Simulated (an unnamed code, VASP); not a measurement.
## One calculation of As3P2, two programs

```
P As
1.0
     3.20503    1.85042    5.73158
    -3.20503    1.85042    5.73158
     0.00000   -3.70085    5.73158
P As
4 6
Cartesian
  0.0000 0.0000 14.5381
  0.0000 0.0000 11.2540
  0.0000 0.0000 2.6567
  0.0000 0.0000 5.9407
  -1.3124 -1.8504 7.1645
  2.2587 -0.2114 7.1645
  -0.9463 2.0618 7.1645
  1.3124 1.8504 10.0303
  -2.2587 0.2114 10.0303
  0.9463 -2.0618 10.0303
```

Alike in both runs: functional PBE; k mesh 3 × 3 × 3; occupations gaussian, width 0.1 eV; no spin polarisation.

The unnamed code relaxed the structure, and its values are those at the end. VASP's run is a single point on that final structure, the one shown.

|  | VASP | unnamed code |
| --- | --- | --- |
| version | VASP 6.6.1 | unnamed code |
| potentials or method | VASP PAW PBE potentials, release 64 (P, As) | scalar-relativistic, plane waves, PAW |
| plane-wave cutoff (eV) | 520 | 420 |
| valence electrons in the cell | 50 | 110 |

```csv
,VASP,unnamed code,unnamed code less VASP
gap on the k mesh at the Fermi level (eV),none,none,-
pressure (GPa),0.2,0.1,-0.10
rms of the force components (eV/Å),0.014,0.011,-0.0027
```

A gap of «none» marks a metal or a gap that the smearing closes. With one functional, cell and mesh, what is left measures potentials, basis and numerics. VASP's potentials hold 50 valence electrons a cell and the unnamed code's 110, so a difference there can come from the potentials and not from the codes.

The k mesh is coarse, so the values compare programs but aren't converged.

Run times:

|  | unnamed code | VASP |
| --- | --- | --- |
| wall time | 61 s | not given |
| run on | 1 thread | 1 core |
| processor | Arm Neoverse N1 | virtual AMD Turin |
| launch command | `dft run input.yaml --threads 1 --pin off --max-ram 2560MiB --backend cpu --events-out ev --progress --plain --runs-dir out` | `mpirun -np 1 vasp_std > vasp.out` |

Each run was timed once on a shared host, so it is rough. The unnamed code's time covers its whole relaxation, of 6 steps. The unnamed code was a development build. These times show the scale of the cost.
